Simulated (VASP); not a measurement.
Si16B (a cell with a defect): single point with PBE+D3(BJ)

System: Si16B (a cell with a defect).

```
Si B
1.0
     0.00000    5.42712    5.42712
     5.42712    0.00000    5.42712
     5.42712    5.42712    0.00000
Si B
16 1
Direct
  0.37414 0.38121 0.37010
  0.24292 0.24562 0.26500
  0.37596 0.37098 0.88572
  0.24159 0.26336 0.74439
  0.37479 0.87385 0.36840
  0.24275 0.75519 0.24549
  0.37918 0.87402 0.87374
  0.24153 0.75461 0.74238
  0.87082 0.37691 0.37555
  0.74682 0.25597 0.24712
  0.86796 0.38117 0.87383
  0.75175 0.25030 0.74828
  0.86841 0.88195 0.36726
  0.74719 0.75008 0.24641
  0.86808 0.87775 0.87346
  0.74993 0.75464 0.74132
  0.19258 0.07533 0.66291
```

```json
{
  "Program": "VASP 6.6.1",
  "Task": "single point",
  "Functional": "PBE",
  "Dispersion": "D3(BJ)",
  "Potentials or basis": "VASP PAW PBE potentials, release 64 (Si, B)",
  "Cutoff": "520 eV",
  "k mesh": "2 × 2 × 2",
  "Occupations": "fermi-dirac, width 0.05 eV",
  "Spin": "collinear spin",
  "Starting moments": "[0.0, 0.0, 0.0, 0.0, 0.0, 0.0, 0.0, 0.0, 0.0, 0.0, 0.0, 0.0, 0.0, 0.0, 0.0, 0.0, 1.0] μB"
}
```

```
Pressure                                              : 0.7 GPa
Largest force                                         : 0.075 eV/Å
Net moment                                            : 0.00 μB per cell
Valence electrons inside the program's atomic spheres : Si 1.69, 1.68, 1.70 (each value once); B 1.68
Dispersion energy per atom                            : -0.315 eV
```

Forces in eV/Å, atoms in the order of the input:
```
Si  -0.012  0.005 -0.021
Si  -0.024 -0.046  0.024
Si   0.004  0.022  0.002
Si   0.047  0.019  0.054
Si   0.043  0.009  0.001
Si  -0.004 -0.024  0.006
Si  -0.006  0.015 -0.007
Si  -0.006 -0.006  0.002
Si   0.003  0.021 -0.015
Si  -0.010 -0.007  0.003
Si  -0.005 -0.014 -0.019
Si  -0.013  0.020  0.017
Si   0.006  0.002  0.004
Si  -0.001 -0.005  0.008
Si   0.003 -0.014  0.015
Si   0.006 -0.013 -0.007
B   -0.029  0.017 -0.067
```

Stress tensor (GPa, compression positive):
```
 0.38 -0.08 -0.72
-0.08  1.48  0.17
-0.72  0.17  0.35
```

Levels at points of the mesh, in eV from the Fermi level:
Spin up:
```tsv
k point	band 31	band 32	band 33	band 34	band 35	band 36
(0.00, 0.00, 0.00)	-0.83	-0.56	-0.50	-0.25	0.15	0.16
(0.50, 0.00, 0.00)	-1.24	-1.20	-1.18	0.26	0.66	1.03
(0.00, 0.50, 0.00)	-1.22	-1.19	-0.98	-0.18	0.44	1.03
(0.00, 0.00, 0.50)	-1.23	-1.17	-1.12	0.13	0.49	1.02
(0.50, 0.50, 0.50)	-1.21	-1.18	-0.97	-0.21	0.44	1.02
(0.50, 0.50, 0.00)	-1.74	-1.72	-0.59	0.01	0.71	1.27
(0.00, 0.50, 0.50)	-1.74	-1.72	-0.59	0.01	0.70	1.27
(0.50, 0.00, 0.50)	-1.76	-1.75	-0.56	0.36	0.89	1.19
```
Spin down:
```tsv
k point	band 30	band 31	band 32	band 33	band 34	band 35	band 36	band 37
(0.00, 0.00, 0.00)	-1.56	-0.83	-0.56	-0.50	-0.25	0.15	0.16	0.27
(0.50, 0.00, 0.00)	-1.38	-1.24	-1.20	-1.18	0.26	0.66	1.03	1.10
(0.00, 0.50, 0.00)	-1.32	-1.22	-1.19	-0.98	-0.18	0.44	1.03	1.10
(0.00, 0.00, 0.50)	-1.32	-1.23	-1.17	-1.12	0.13	0.49	1.02	1.10
(0.50, 0.50, 0.50)	-1.32	-1.21	-1.18	-0.97	-0.21	0.44	1.02	1.12
(0.50, 0.50, 0.00)	-1.87	-1.74	-1.72	-0.59	0.01	0.71	1.27	1.40
(0.00, 0.50, 0.50)	-1.86	-1.74	-1.72	-0.59	0.01	0.70	1.27	1.40
(0.50, 0.00, 0.50)	-1.88	-1.76	-1.75	-0.56	0.36	0.89	1.19	1.26
```

Wall time 9.1 min on 1 thread of Intel Xeon 8481C, on a shared host, peak memory 0.71 GiB.

Caveat: the k points lie up to 0.50 Å⁻¹ apart.
